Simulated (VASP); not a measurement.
# CaO in VASP: single point with PBE+D3(BJ)

Aim: the single point of CaO with PBE+D3(BJ).

Everything below comes from runs of VASP 6.6.1. Logs are shortened: lines on timing, memory, paths and dates and some standing lists are left out, and cuts for length are marked.

### 1 The cell of the first run

The cell holds a slab with vacuum, 24 atoms: a = 6.765 Å, b = 6.765 Å, c = 20.783 Å, α = 90.00°, β = 90.00°, γ = 90.00°.

### 2 Single point, PBE+D3(BJ)

INCAR

```
PREC     = Accurate       # precision mode
ENCUT    = 520            # plane-wave cutoff, eV
EDIFF    = 1E-6           # SCF threshold, eV
ISMEAR   = 0              # smearing method
SIGMA    = 0.05           # smearing width, eV
LREAL    = Auto         
LASPH    = True           # aspherical terms in the spheres
NELM     = 100            # most SCF steps
ALGO     = Normal         # electronic algorithm
ISIF     = 2              # what is computed and relaxed
LWAVE    = False          # write WAVECAR
LCHARG   = True           # write CHGCAR
LDIPOL   = True         
IDIPOL   = 3            
DIPOL    = 0.5 0.5 0.499
GGA      = PE             # functional
IVDW     = 12             # dispersion correction
LELF     = True           # ELF
LVHAR    = True         
LVACPOTAV= True         
NBANDS   = 114            # bands
```

KPOINTS

```
Automatic mesh
0
Gamma
  2 2 1
```

POSCAR

```
CaO
1.0
    6.7646985745      0.0000000000      0.0000000000
    0.0000000000      6.7646985745      0.0000000000
    0.0000000000      0.0000000000     20.7833642347
Ca O
12 12
Direct
    0.2500000000      0.2500000000      0.3849232448
    0.2500000000      0.7500000000      0.3849232448
    0.7500000000      0.2500000000      0.3849232448
    0.7500000000      0.7500000000      0.3849232448
    0.5000000000      0.5000000000      0.4988471026
    0.5000000000      0.0000000000      0.4988471026
    0.0000000000      0.5000000000      0.4988471026
    0.0000000000      0.0000000000      0.4988471026
    0.7500000000      0.7500000000      0.6129027124
    0.7500000000      0.2500000000      0.6129027124
    0.2500000000      0.7500000000      0.6129027124
    0.2500000000      0.2500000000      0.6129027124
    0.5000000000      0.5000000000      0.3849232448
    0.5000000000      0.0000000000      0.3849232448
    0.0000000000      0.5000000000      0.3849232448
    0.0000000000      0.0000000000      0.3849232448
    0.7500000000      0.7500000000      0.4988925272
    0.7500000000      0.2500000000      0.4988925272
    0.2500000000      0.7500000000      0.4988925272
    0.2500000000      0.2500000000      0.4988925272
    0.0000000000      0.0000000000      0.6123219245
    0.0000000000      0.5000000000      0.6123219245
    0.5000000000      0.0000000000      0.6123219245
    0.5000000000      0.5000000000      0.6123219245
```

Potentials or basis: VASP PAW PBE potentials, release 64 (Ca_sv, O).

The run is started by

```sh
$ cat potpaw_PBE.64/Ca_sv/POTCAR potpaw_PBE.64/O/POTCAR > POTCAR
$ mpirun -np 1 vasp_std > vasp.out
```

OUTCAR:

```text
PREC = Accurate
   ENCUT = 520
   EDIFF = 1E-6
   ISMEAR = 0
   LREAL = Auto
   LASPH = True
   NELM = 100
   ISIF = 2
   GGA = PE
   IVDW = 12
 IVDW          = 12

 ion  position               nearest neighbor table
   1  0.250  0.250  0.385-  20 2.37  14 2.39  15 2.39  16 2.39  13 2.39
   2  0.250  0.750  0.385-  19 2.37  14 2.39  15 2.39  16 2.39  13 2.39
   3  0.750  0.250  0.385-  18 2.37  14 2.39  15 2.39  16 2.39  13 2.39
   4  0.750  0.750  0.385-  17 2.37  14 2.39  15 2.39  16 2.39  13 2.39
   5  0.500  0.500  0.499-  24 2.36  13 2.37  18 2.39  19 2.39  20 2.39  17 2.39
   6  0.500  0.000  0.499-  23 2.36  14 2.37  18 2.39  19 2.39  20 2.39  17 2.39
   7  0.000  0.500  0.499-  22 2.36  15 2.37  18 2.39  19 2.39  20 2.39  17 2.39
   8  0.000  0.000  0.499-  21 2.36  16 2.37  18 2.39  19 2.39  20 2.39  17 2.39
   9  0.750  0.750  0.613-  17 2.37  21 2.39  22 2.39  23 2.39  24 2.39
  10  0.750  0.250  0.613-  18 2.37  21 2.39  22 2.39  23 2.39  24 2.39
  11  0.250  0.750  0.613-  19 2.37  21 2.39  22 2.39  23 2.39  24 2.39
  12  0.250  0.250  0.613-  20 2.37  21 2.39  22 2.39  23 2.39  24 2.39
  13  0.500  0.500  0.385-   5 2.37   2 2.39   3 2.39   4 2.39   1 2.39
  14  0.500  0.000  0.385-   6 2.37   2 2.39   3 2.39   4 2.39   1 2.39
  15  0.000  0.500  0.385-   7 2.37   2 2.39   3 2.39   4 2.39   1 2.39
  16  0.000  0.000  0.385-   8 2.37   2 2.39   3 2.39   4 2.39   1 2.39
  17  0.750  0.750  0.499-   4 2.37   9 2.37   6 2.39   7 2.39   8 2.39   5 2.39
  18  0.750  0.250  0.499-   3 2.37  10 2.37   6 2.39   7 2.39   8 2.39   5 2.39
  19  0.250  0.750  0.499-   2 2.37  11 2.37   6 2.39   7 2.39   8 2.39   5 2.39
  20  0.250  0.250  0.499-   1 2.37  12 2.37   6 2.39   7 2.39   8 2.39   5 2.39
  21  0.000  0.000  0.612-   8 2.36   9 2.39  10 2.39  11 2.39  12 2.39
  22  0.000  0.500  0.612-   7 2.36   9 2.39  10 2.39  11 2.39  12 2.39
[... 7 lines left out ...]
  Lattice vectors:

 A1 = (   6.7646985745,   0.0000000000,   0.0000000000)
 A2 = (   0.0000000000,   6.7646985745,   0.0000000000)
 A3 = (   0.0000000000,   0.0000000000,  20.7833642347)

Analysis of symmetry for initial positions (statically):
=====================================================================
 Subroutine PRICEL returns following result:

  LATTYP: Found a simple tetragonal cell.
 ALAT       =     3.3823492872
 C/A-ratio  =     6.1446534552

  Lattice vectors:

 A1 = (   3.3823492872,   0.0000000000,   0.0000000000)
 A2 = (   0.0000000000,   3.3823492872,   0.0000000000)
 A3 = (   0.0000000000,   0.0000000000,  20.7833642347)

   4 primitive cells build up your supercell.

 Routine SETGRP: Setting up the symmetry group for a
 simple tetragonal supercell.

 Subroutine GETGRP returns: Found  8 space group operations
 (whereof  8 operations were pure point group operations)
 out of a pool of 16 trial point group operations.

The static configuration has the point symmetry C_4v.

Analysis of symmetry for dynamics (positions and initial velocities):
=====================================================================
 Subroutine PRICEL returns following result:

  LATTYP: Found a simple tetragonal cell.
 ALAT       =     3.3823492872
 C/A-ratio  =     6.1446534552

  Lattice vectors:

 A1 = (   3.3823492872,   0.0000000000,   0.0000000000)
 A2 = (   0.0000000000,   3.3823492872,   0.0000000000)
 A3 = (   0.0000000000,   0.0000000000,  20.7833642347)

   4 primitive cells build up your supercell.

 Routine SETGRP: Setting up the symmetry group for a
 simple tetragonal supercell.

 Subroutine GETGRP returns: Found  8 space group operations
 (whereof  8 operations were pure point group operations)
 out of a pool of 16 trial point group operations.

The dynamic configuration has the point symmetry C_4v.

 Subroutine INISYM returns: Found  8 space group operations
 (whereof  8 operations are pure point group operations),
 and found     4 'primitive' translations

----------------------------------------------------------------------------------------

                                     Primitive cell

  volume of cell :     237.7676

  direct lattice vectors                    reciprocal lattice vectors
     3.382349287  0.000000000  0.000000000     0.295652493  0.000000000  0.000000000
     0.000000000  3.382349287  0.000000000     0.000000000  0.295652493  0.000000000
     0.000000000  0.000000000 20.783364235     0.000000000  0.000000000  0.048115406

  length of vectors
     3.382349287  3.382349287 20.783364235     0.295652493  0.295652493  0.048115406

  position of ions in fractional coordinates (direct lattice)
     0.500000000  0.500000000  0.384923245
     0.000000000  0.000000000  0.498847103
     0.500000000  0.500000000  0.612902712
     0.000000000  0.000000000  0.384923245
     0.500000000  0.500000000  0.498892527
     0.000000000  0.000000000  0.612321925

  ion indices of the primitive-cell ions
   primitive index   ion index
                 1           1
                 2           5
                 3          12
                 4          13
                 5          20
                 6          21

----------------------------------------------------------------------------------------

 KPOINTS: Automatic mesh

Automatic generation of k-mesh.
 Grid dimensions read from file:
 generate k-points for:    2    2    1

 Generating k-lattice:

  Cartesian coordinates                     Fractional coordinates (reciprocal lattice)
     0.073913123  0.000000000  0.000000000     0.500000000  0.000000000  0.000000000
     0.000000000  0.073913123  0.000000000     0.000000000  0.500000000  0.000000000
     0.000000000  0.000000000  0.048115406     0.000000000  0.000000000  1.000000000

  Length of vectors
     0.073913123  0.073913123  0.048115406

  Shift w.r.t. Gamma in fractional coordinates (k-lattice)
     0.000000000  0.000000000  0.000000000

 Subroutine IBZKPT returns following result:
 ===========================================

 Found      3 irreducible k-points:

 Following reciprocal coordinates:
            Coordinates               Weight
  0.000000  0.000000  0.000000      1.000000
  0.500000  0.000000  0.000000      2.000000
  0.500000  0.500000  0.000000      1.000000
   k-points           NKPTS =      3   k-points in BZ     NKDIM =      3   number of bands    NBANDS=    114
   number of dos      NEDOS =    301   number of ions     NIONS =     24
   total plane-waves  NPLWV = 400000
   dimension x,y,z NGX =    50 NGY =   50 NGZ =  160
   dimension x,y,z NGXF=   100 NGYF=  100 NGZF=  320
   ions per type =              12  12
   NGX,Y,Z   is equivalent  to a cutoff of  12.29, 12.29, 12.80 a.u.
   NGXF,Y,Z  is equivalent  to a cutoff of  24.58, 24.58, 25.60 a.u.
 SYSTEM =  unknown system
   PREC   = accura    normal or accurate (medium, high low for compatibility)
   ISTART =      0    job   : 0-new  1-cont  2-samecut
   ICHARG =      2    charge: 1-file 2-atom 10-const
   ISPIN  =      1    spin polarized calculation?
   LNONCOLLINEAR =      F non collinear calculations
   LSORBIT =      F    spin-orbit coupling
   LASPH  =      T    aspherical Exc in radial PAW
   ENCUT  =  520.0 eV  38.22 Ry    6.18 a.u.  12.58 12.58 38.64*2*pi/ulx,y,z
   NELM   =    100;   NELMIN=  2; NELMDL= -5     # of ELM steps
   EDIFF  = 0.1E-05   stopping-criterion for ELM
   LREAL  =      T    real-space projection
   EDIFFG = 0.1E-04   stopping-criterion for IOM
   NSW    =      0    number of steps for IOM
   IBRION =     -1    ionic relax: 0-MD 1-quasi-New 2-CG
   NFREE  =      0    steps in history (QN), initial steepest desc. (CG)
   ISIF   =      2    stress and relaxation
   ISYM   =      2    0-nonsym 1-usesym 2-fastsym
   POTIM  = 0.5000    time-step for ionic-motion
   TEBEG  =    0.0;   TEEND  =   0.0 temperature during run
   PSTRESS=    0.0 pullay stress
   NELECT =     192.0000    total number of electrons
   NUPDOWN=      -1.0000    fix difference up-down
   EMIN   =  10.00;   EMAX   =-10.00  energy-range for DOS
   EFERMI =   0.00;   METHOD = LEGACY
   ISMEAR =     0;   SIGMA  =   0.05  broadening in eV -4-tet -1-fermi 0-gaus
   EFERMI_NEDOS =   21; number of points for ismear=-14 and -15
   IALGO  =     38    algorithm
   IMIX   =      4    mixing-type and parameters
     AMIX     =   0.40;   BMIX     =  1.00
     AMIX_MAG =   1.60;   BMIX_MAG =  1.00
  volume/ion in A,a.u.               =      39.63       267.42
  Fermi-wavevector in a.u.,A,eV,Ry     =   0.960368  1.814832 12.548743  0.922307
  Thomas-Fermi vector in A             =   2.089646
   LORBIT       =      0    0 simple, 1 ext, 2 COOP (PROOUT), +10 PAW based schemes
   GGA     = PE    functional components
   LHFCALC =     F    Hartree Fock is set to
   AEXX    =    0.0000 exact exchange contribution
   IVDW    =    12    specifies the selected vdW correction
   LEPSILON=     F    determine dielectric tensor
   LRPA    =     F    only Hartree local field effects (RPA)
 non-spin polarized calculation
 Gauss-broadening in eV      SIGMA  =   0.05
  energy-cutoff  :      520.00
  volume of cell :      951.07
 maximum number of plane-waves:     25669
   NGX = 25   NGY = 25   NGZ = 77

 number of electron     191.9999956 magnetization

 dipolmoment           0.000000      0.000000     -0.024633 electrons x Angstroem

 Free energy of the ion-electron system (eV)
  ---------------------------------------------------
  ext. energy  EPLUGINS =         0.00000000
  ---------------------------------------------------
  free energy    TOTEN  =      -150.04526221 eV

  energy without entropy =     -150.04526221  energy(sigma->0) =     -150.04526221

 E-fermi :  -1.4597     XC(G=0):  -4.3200

 val. band max:       -1.7531984652   @ k =   0.0000   0.0000   0.0000
 cond. band min:       1.0857896867   @ k =   0.0000   0.0000   0.0000
 fundamental gap:      2.8389881520
 Fermi energy:        -1.4597081407

 k-point     1 :       0.0000    0.0000    0.0000
  band No.  band energies     occupation
      1     -39.8729      2.00000
      2     -39.8347      2.00000
      3     -39.8347      2.00000
      4     -39.8268      2.00000
      5     -39.8028      2.00000
      6     -39.7887      2.00000
[... 322 lines left out ...]
    107       3.3247      0.00000
    108       3.3247      0.00000
 [bands above 108 left out]

------------------------ aborting loop because EDIFF is reached ----------------------------------------

 Edisp (eV)   -4.53540

 E8    (eV) :    -2.1092

  FORCE on cell =-STRESS in cart. coord.  units (eV):
  Direction    XX          YY          ZZ          XY          YZ          ZX
  --------------------------------------------------------------------------------------
  -------------------------------------------------------------------------------------
  Total      -8.43064    -8.43064     0.90266     0.00000    -0.00000     0.00000
  in kB     -14.20230   -14.20230     1.52063     0.00000    -0.00000     0.00000
  external pressure =       -8.96 kB  Pullay stress =        0.00 kB

 VOLUME and BASIS-vectors are now :
 -----------------------------------------------------------------------------
  energy-cutoff  :      520.00
  volume of cell :      951.07
      direct lattice vectors                 reciprocal lattice vectors
     6.764698574  0.000000000  0.000000000     0.147826247  0.000000000  0.000000000
     0.000000000  6.764698574  0.000000000     0.000000000  0.147826247  0.000000000
     0.000000000  0.000000000 20.783364235     0.000000000  0.000000000  0.048115406

 POSITION                                       TOTAL-FORCE (eV/Angst)
 -----------------------------------------------------------------------------------
      1.69117      1.69117      8.00000        -0.000000     -0.000000     -0.124039
      1.69117      5.07352      8.00000        -0.000000      0.000000     -0.124039
      5.07352      1.69117      8.00000        -0.000000     -0.000000     -0.124039
      5.07352      5.07352      8.00000         0.000000      0.000000     -0.124039
      3.38235      3.38235     10.36772         0.000000      0.000000     -0.022306
      3.38235      0.00000     10.36772         0.000000      0.000000     -0.022306
[... 16 lines left out ...]
      3.38235      0.00000     12.72611        -0.000000     -0.000000      0.029022
      3.38235      3.38235     12.72611         0.000000      0.000000      0.029022
 -----------------------------------------------------------------------------------
    total drift:                                0.000000     -0.000000      0.030923

  FREE ENERGIE OF THE ION-ELECTRON SYSTEM (eV)
  ---------------------------------------------------
  free  energy   TOTEN  =      -154.5806667988 eV

  energy  without entropy=     -154.5806667988  energy(sigma->0) =     -154.58066680

 vacuum level on the upper side and lower side of the slab         2.247         2.344
```

Run time: 13 min. Hardware: 1 thread of Intel Xeon Platinum 8259CL at 2.50GHz (Skylake/Cascade Lake), shared host; peak memory 0.86 GiB.

Results:

```
Free energy                : -154.5807 eV
Largest force              : 0.124 eV/Å
Band gap on the k mesh     : 2.84 eV
Dispersion energy per atom : -0.189 eV
```

Forces on the atoms (eV/Å):
```
Ca   0.000  0.000 -0.124
Ca   0.000  0.000 -0.124
Ca   0.000  0.000 -0.124
Ca   0.000  0.000 -0.124
Ca   0.000  0.000 -0.022
Ca   0.000  0.000 -0.022
Ca   0.000  0.000 -0.022
Ca   0.000  0.000 -0.022
Ca   0.000  0.000  0.049
Ca   0.000  0.000  0.049
Ca   0.000  0.000  0.049
Ca   0.000  0.000  0.049
O    0.000  0.000  0.061
O    0.000  0.000  0.061
O    0.000  0.000  0.061
O    0.000  0.000  0.061
O    0.000  0.000  0.008
O    0.000  0.000  0.008
O    0.000  0.000  0.008
O    0.000  0.000  0.008
O    0.000  0.000  0.029
O    0.000  0.000  0.029
O    0.000  0.000  0.029
O    0.000  0.000  0.029
```

Levels at points of the mesh, in eV from the valence-band top:
| k point | band 92 | band 93 | band 94 | band 95 | band 96 | band 97 | band 98 | band 99 | band 100 | band 101 |
| --- | --- | --- | --- | --- | --- | --- | --- | --- | --- | --- |
| (0.00, 0.00, 0.00) | -0.19 | -0.12 | -0.12 | 0.00 | 0.00 | 2.84 | 3.15 | 3.75 | 4.09 | 4.09 |
| (0.50, 0.00, 0.00) | -0.59 | -0.55 | -0.55 | -0.50 | -0.50 | 3.64 | 3.64 | 3.85 | 3.85 | 4.92 |
| (0.50, 0.50, 0.00) | -0.54 | -0.42 | -0.42 | -0.42 | -0.42 | 4.32 | 4.32 | 4.32 | 4.32 | 4.52 |

Caveat: the k points lie up to 0.46 Å⁻¹ apart.
